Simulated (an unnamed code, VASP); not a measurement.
One calculation of Ta2N, two programs

```
CELL_PARAMETERS angstrom
5.19453 0.00000 0.00000
-2.59726 4.49859 0.00000
0.00000 0.00000 4.94830
ATOMIC_POSITIONS crystal
Ta 0.67888 0.67888 0.75260
Ta 0.00000 0.32112 0.75260
Ta 0.32112 0.00000 0.75260
Ta 0.32112 0.32112 0.24740
Ta 0.00000 0.67888 0.24740
Ta 0.67888 0.00000 0.24740
N 0.66667 0.33333 0.50000
N 0.33333 0.66667 0.50000
N 0.00000 0.00000 0.00000
```

Alike in both runs: task single point; functional LDA; k mesh 9 × 9 × 8; occupations gaussian, width 0.15 eV; no spin polarisation.

```csv
,VASP,unnamed code
version,VASP 6.6.1,unnamed code
potentials or method,"VASP PAW LDA potentials, release 64 (Ta_pv, N), cutoff 520 eV","scalar-relativistic, plane waves, PAW"
valence electrons in the cell,81,93
```

The unnamed code gave:

- gap on the k mesh at the Fermi level (eV): none
- pressure (GPa): 1.6
- traceless stress, the component that is largest in VASP (GPa): -4.72
- rms of the force components (eV/Å): 0.924

Task: Estimate VASP's values.

Result: gap on the k mesh at the Fermi level (eV): none; pressure (GPa): 3.2; traceless stress, the component that is largest in VASP (GPa): -4.69; rms of the force components (eV/Å): 0.933.

LDA's correlation is that of Perdew and Zunger in VASP and of Perdew and Wang (1992) in the unnamed code. Atom by atom the forces differ by 0.011 eV/Å (rms over components). A gap of «none» marks a metal or a gap that the smearing closes. VASP's potentials hold 81 valence electrons a cell and the unnamed code's 93, so a difference there can come from the potentials and not from the codes.

Neither program's run includes spin-orbit coupling.

Cost of the runs:

|  | VASP | unnamed code |
| --- | --- | --- |
| wall time | not given | 8.8 s |
| run on | 1 core | 4 threads |
| processor | Intel Xeon Platinum 8559C (Emerald Rapids) | AMD EPYC 7R43 (Zen 3) |
| launch command | `mpirun -np 1 vasp_std > vasp.out` | `dft run input.yaml --threads 4 --pin off --max-ram 8192MiB --backend cpu --events-out ev --progress --plain --runs-dir out` |

Each run was timed once on a host shared with other jobs, which can slow it. A run may also have computed things that aren't shown. The unnamed code was a development build.
